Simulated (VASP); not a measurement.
Here is a VASP 6.6.1 calculation.

INCAR

```
ALGO = Normal
DIPOL = 0.5 0.5 0.336
EDIFF = 1E-7
ENCUT = 520
GGA = PE
IDIPOL = 3
ISIF = 2
ISMEAR = 0
LASPH = True
LCHARG = False
LDIPOL = True
LREAL = False
LWAVE = False
NBANDS = 47
NELM = 100
PREC = Accurate
SIGMA = 0.1
```

Contents of KPOINTS:

```
k-points
0
Gamma
  6 6 1
```

Contents of POSCAR:

```
Ti3H
1.0
    4.6037402164      0.0000000000      0.0000000000
   -2.3018701082      3.9869559799      0.0000000000
    0.0000000000      0.0000000000     22.4968206792
Ti H
6 2
Direct
    0.6666666667      0.3333333333      0.1778029019
    0.3333333333      0.6666666667      0.2195747837
    0.0000000000      0.0000000000      0.2613466656
    0.6666666667      0.3333333333      0.2980472718
    0.3333333333      0.6666666667      0.3304570052
    0.0000000000      0.0000000000      0.3776898434
    0.3717347261      1.0000000000      0.5110420198
    0.6282652739      1.0000000000      0.5110420198
```

Potentials or basis: VASP PAW PBE potentials, release 64 (Ti_sv, H).

Launch:

```sh
$ cat potpaw_PBE.64/Ti_sv/POTCAR potpaw_PBE.64/H/POTCAR > POTCAR
$ mpirun -np 1 vasp_std > vasp.out
```

Q: Estimate the band gap on the k mesh.

A: Zero (bands 37 and 38 overlap by 0.22 eV).

Q: What does it give for the largest force?

A: 4.451 eV/Å.

Forces in eV/Å, atoms in the order of the input:
```
Ti   0.000  0.009  0.138
Ti   0.000 -0.024  0.502
Ti   0.000 -0.002 -0.535
Ti   0.000  0.022 -0.047
Ti   0.000  0.010 -0.026
Ti   0.000 -0.015 -0.024
H    4.451  0.000 -0.004
H   -4.451  0.000 -0.004
```

Cost: the PBE single point behind this (8 atoms in its input) took 7.8 min (wall time) on one MPI rank of AMD EPYC 9R45 (Zen 5). The host was shared, so the time is rough.
